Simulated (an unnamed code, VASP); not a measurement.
# Two plane-wave programs on GaP

```
CELL_PARAMETERS angstrom
-0.01700 2.70924 2.72624
2.70924 -0.01700 2.72624
2.69224 2.69224 0.00000
ATOMIC_POSITIONS crystal
Ga 0.00000 0.00000 0.00000
P 0.25000 0.25000 0.25000
```

Change from the starting cell: strained cell.

Alike in both runs: task relaxation of the atoms; functional PBEsol; k mesh 8 × 8 × 8; occupations gaussian, width 0.02 eV; no spin polarisation.

```csv
,VASP,unnamed code
version,VASP 6.6.1,unnamed code
potentials or method,"VASP PAW PBE potentials, release 64 (Ga_d, P), cutoff 450 eV","scalar-relativistic, plane waves, PAW"
valence electrons in the cell,18,18
```

|  | VASP | unnamed code | unnamed code less VASP |
| --- | --- | --- | --- |
| gap on the k mesh at the Fermi level, each at its own relaxed structure (eV) | 1.41 | 1.41 | -0.003 |

VASP's potentials were made for PBE, not for PBEsol, and the unnamed code warns of the same on its side. The unnamed code's warnings: stress scf threshold loose.

How long it took:

- unnamed code: 6 s of wall time on 4 threads of an Intel Xeon Platinum 8488C (Sapphire Rapids), started by `dft run input.yaml --threads 4 --pin off --max-ram 10240MiB --backend cpu --events-out ev --progress --plain --runs-dir out`.

Each run was timed once on a host shared with other jobs, which can slow it. The unnamed code's time covers its whole relaxation, of 4 steps. The unnamed code was a development build. These times show the scale of the cost.
